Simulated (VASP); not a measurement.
Tm3BF: relaxation of cell and atoms with PBE

The system is Tm3BF.

```xyz
5
Lattice="4.5408 0.0000 0.0000 0.0000 4.5408 0.0000 0.0000 0.0000 4.5408" Properties=species:S:1:pos:R:3 pbc="T T T"
Tm    2.2704    0.0000    0.0000
Tm    0.0000    2.2704    0.0000
Tm    0.0000    0.0000    2.2704
B     2.2704    2.2704    2.2704
F     0.0000    0.0000    0.0000
```

The cell was built from a structure type or drawn by symmetry, and may not be a known phase.

```
Program                : VASP 6.6.1
Task                   : relaxation of cell and atoms
Functional             : PBE
Potentials or basis    : VASP PAW PBE potentials, release 64 (Tm, B, F)
Cutoff                 : 600 eV
k mesh                 : 8 × 8 × 8
Occupations            : gaussian, width 0.1 eV
Spin                   : no spin polarisation
Dipole correction      : no
Further INCAR settings : ALGO = Normal; EDIFF = 1e-07; IBRION = 2; EDIFFG = -0.01; NSW = 100; ISIF = 3
```

```json
{
 "Relaxed volume": "20.16 Å³/atom",
 "Relaxed cell": "a = 4.654 Å, b = 4.654 Å, c = 4.654 Å, α = 90.00°, β = 90.00°, γ = 90.00°",
 "Space group after relaxing (to 0.1 Å)": "Pm-3m (No. 221)",
 "Energy gained by relaxing": "17.4 meV/atom",
 "Ionic steps": "7",
 "Pressure after relaxing": "-0.1 GPa",
 "Band gap on the k mesh": "zero (an odd number of electrons rules out a gap without spin polarisation)"
}
```

The path:
```
step  energy change (eV)  largest force (eV/Å)  pressure (GPa)  volume (Å³)
   1              0.0000                0.0000            4.68        93.62
   2             -0.0868                0.0000           -0.31       101.23
   3             -0.0869                0.0000            0.35       100.46
   4             -0.0871                0.0000            0.20       100.86
   5             -0.0870                0.0000           -0.23       101.01
   6             -0.0870                0.0000            0.23       100.58
   7             -0.0871                0.0000           -0.08       100.81
```

Final structure:
```
Tm B F
1.0
     4.65407    0.00000    0.00000
     0.00000    4.65407    0.00000
     0.00000    0.00000    4.65407
Tm B F
3 1 1
Direct
  0.50000 0.00000 0.00000
  0.00000 0.50000 0.00000
  0.00000 0.00000 0.50000
  0.50000 0.50000 0.50000
  0.00000 0.00000 0.00000
```

Levels at points of the mesh, in eV from the Fermi level:
| k point | band 37 | band 38 | band 39 | band 40 | band 41 | band 42 | band 43 | band 44 |
| --- | --- | --- | --- | --- | --- | --- | --- | --- |
| (0.00, 0.00, 0.00) | -0.10 | -0.09 | -0.09 | -0.09 | -0.06 | -0.06 | -0.06 | 0.46 |
| (0.50, 0.00, 0.00) | -0.10 | -0.07 | -0.07 | 0.03 | 0.03 | 0.54 | 1.60 | 2.45 |
| (0.50, 0.50, 0.00) | -0.10 | -0.10 | -0.08 | -0.06 | 0.01 | 1.63 | 2.05 | 2.05 |
| (0.50, 0.50, 0.50) | -0.06 | -0.03 | 0.00 | 0.00 | 0.00 | 0.09 | 0.09 | 0.09 |

It took 22 min on 1 thread of Intel(R) Xeon(R) 6975P-C (Granite Rapids), with other jobs on the host, peak memory 0.34 GiB.

Caveat: spin-orbit coupling is left out, which moves the levels of the heavy elements; an odd number of electrons without spin polarisation forces a metal; a magnetic or distorted state may lie lower; the run has no spin polarisation; semilocal functionals describe open f shells poorly, which spoils levels, moments and volumes. With open d or f shells a metallic result of PBE can be an artefact of self-interaction; +U or a hybrid may open a gap.
